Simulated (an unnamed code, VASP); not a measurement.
# P: VASP beside the unnamed code

```
P
1.0
     1.64774   -5.46504    0.00000
     1.64774    5.46504    0.00000
     0.00000    0.00000    4.54364
P
4
Direct
  0.90414 0.09586 0.58882
  0.09586 0.90414 0.41118
  0.59586 0.40414 0.08882
  0.40414 0.59586 0.91118
```

Alike in both runs: task relaxation of cell and atoms; functional PBE; dispersion D4; k mesh 8 × 8 × 6; occupations fermi-dirac, width 0.05 eV; no spin polarisation.

|  | VASP | unnamed code |
| --- | --- | --- |
| version | VASP 6.6.1 | unnamed code |
| potentials or method | VASP PAW PBE potentials, release 64 (P) | unnamed-code PAW |
| plane-wave cutoff (eV) | 600 | 420 |
| valence electrons in the cell | 20 | 20 |

|  | VASP | unnamed code | unnamed code less VASP |
| --- | --- | --- | --- |
| gap on the k mesh at the Fermi level, each at its own relaxed structure (eV) | none | none | - |
| relaxed volume (Å³/atom) | 17.77 | 17.69 | -0.081 |
| relaxed length of the cell vector where the two differ most in proportion (Å) | 4.200 | 4.180 | -0.0205 |

A gap of «none» marks a metal or a gap that the smearing closes.

Noted on the unnamed code's run: the plane-wave basis is chosen anew once the cell has moved, so the energies of steps on either side of that aren't comparable.

Cost of the runs:

- unnamed code: 27 s of wall time on 2 threads of an Arm Neoverse V2, started by `dft run input.yaml --threads 2 --pin off --max-ram 5632MiB --backend cpu --events-out ev --progress --plain --runs-dir out`.

Each time is that of a single run on a host shared with other jobs, which can slow it. The unnamed code's time covers its whole relaxation, of 9 steps. The unnamed code was a development build. These times show the scale of the cost.
